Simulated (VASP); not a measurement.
Write the native input for VASP 6.6.1 that does the following.

| Property | Result |
| --- | --- |
| Task | electric field gradients |
| Functional | PBEsol |
| Potentials or basis | VASP PAW PBE potentials, release 64 (Sc_sv) |
| Cutoff | 400 eV |
| k mesh | 14 × 14 × 8 |
| Occupations | fermi-dirac, width 0.08 eV |
| Spin | collinear spin |
| Starting moments | [1.0, 1.0] μB |
| Dipole correction | no |
| Further INCAR settings | ALGO = Normal; EDIFF = 1e-08; NBANDS = 22 |

The structure of Sc lies in POSCAR:

```
Sc
1.0
    3.3130217784      0.0000000000      0.0000000000
   -1.6565108892      2.8691610234      0.0000000000
    0.0000000000      0.0000000000      5.3678884682
Sc
2
Direct
    0.3333333333      0.6666666667      0.2500000000
    0.6666666667      0.3333333333      0.7500000000
```

One way to write it, as run:

INCAR

```
ALGO     = Normal         # electronic algorithm
EDIFF    = 1E-8           # SCF threshold, eV
ENCUT    = 400            # plane-wave cutoff, eV
GGA      = PS             # functional
GGA_COMPAT= False        
ISIF     = 2              # what is computed and relaxed
ISMEAR   = -1             # smearing method
ISPIN    = 2              # spin polarisation
LASPH    = True           # aspherical terms in the spheres
LCHARG   = False          # write CHGCAR
LEFG     = True         
LMAXMIX  = 4              # l up to which the mixer works
LORBIT   = 11             # projections on sites
LREAL    = False          # projectors in reciprocal space
LWAVE    = False          # write WAVECAR
MAGMOM   = 1 1            # initial moments
NBANDS   = 22             # bands
NELM     = 200            # most SCF steps
PREC     = Accurate       # precision mode
SIGMA    = 0.08           # smearing width, eV
```

KPOINTS

```
k-points
0
Gamma
  14 14 8
```

Potentials or basis: VASP PAW PBE potentials, release 64 (Sc_sv).

The run is started by

```console
$ cat potpaw_PBE.64/Sc_sv/POTCAR > POTCAR
$ mpirun -np 1 vasp_std > vasp.out
```

Results of the run:

* Pressure: -3.7 GPa
* Band gap on the k mesh: zero (filled and empty bands overlap)
* Net moment: 0.00 μB per cell
* Largest electric field gradient by atom: Sc +5.6 V/Å²
* Valence electrons inside the program's atomic spheres: Sc 9.35

Caveat: the cell stands under tension; without QUAD_EFG the Cq values of the log hold for a quadrupole moment of 1 mb, not for the nuclei; the PAW data sets were made with another functional, which shifts forces and pressure a little.

It took 89 s on 1 thread of Intel(R) Xeon(R) 6975P-C (Granite Rapids), with other jobs on the host, peak memory 0.25 GiB.
